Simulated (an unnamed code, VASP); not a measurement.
**One calculation of AlGaAs2, two programs**

```xyz
4
Lattice="2.0043 1.1572 6.5443 -2.0043 1.1572 6.5443 0.0000 -2.3143 6.5443" Properties=species:S:1:pos:R:3 pbc="T T T"
Al    0.0000    0.0000   19.6284
Ga    0.0000    0.0000    9.8191
As    0.0000    0.0000    2.4541
As    0.0000    0.0000   12.2724
```

Alike in both runs: functional PBEsol; k mesh 12 × 12 × 12; occupations gaussian, width 0.02 eV; no spin polarisation.

The unnamed code relaxed the structure, and its values are those at the end. VASP's run is a single point on that final structure, the one shown.

|  | VASP | unnamed code |
| --- | --- | --- |
| version | VASP 6.6.1 | unnamed code |
| potentials or method | VASP PAW PBE potentials, release 64 (Al, Ga_d, As), cutoff 520 eV | scalar-relativistic, plane waves, PAW |
| valence electrons in the cell | 26 | 46 |

VASP gave:

- gap on the k mesh at the Fermi level (eV): 0.82
- least direct gap on the mesh (eV): 0.82
- pressure (GPa): 0.2

Question: What did the unnamed code give for the same quantities?

Answer: gap on the k mesh at the Fermi level (eV): 0.82; least direct gap on the mesh (eV): 0.82; pressure (GPa): 0.0.

VASP's potentials were made for PBE, not for PBEsol. VASP's potentials hold 26 valence electrons a cell and the unnamed code's 46, so a difference there can come from the potentials and not from the codes.

How long it took:

|  | unnamed code | VASP |
| --- | --- | --- |
| wall time | 59 s | not given |
| run on | 2 threads | 1 core |
| processor | Arm Neoverse V2 | Intel Xeon Platinum 8259CL (Skylake/Cascade Lake) |
| launch command | `dft run input.yaml --threads 2 --pin off --max-ram 6144MiB --backend cpu --events-out ev --progress --plain --runs-dir out` | `mpirun -np 1 vasp_std > vasp.out` |

Each run was timed once on a host shared with other jobs, which can slow it. The unnamed code's time covers its whole relaxation, of 3 steps. The unnamed code was a development build.
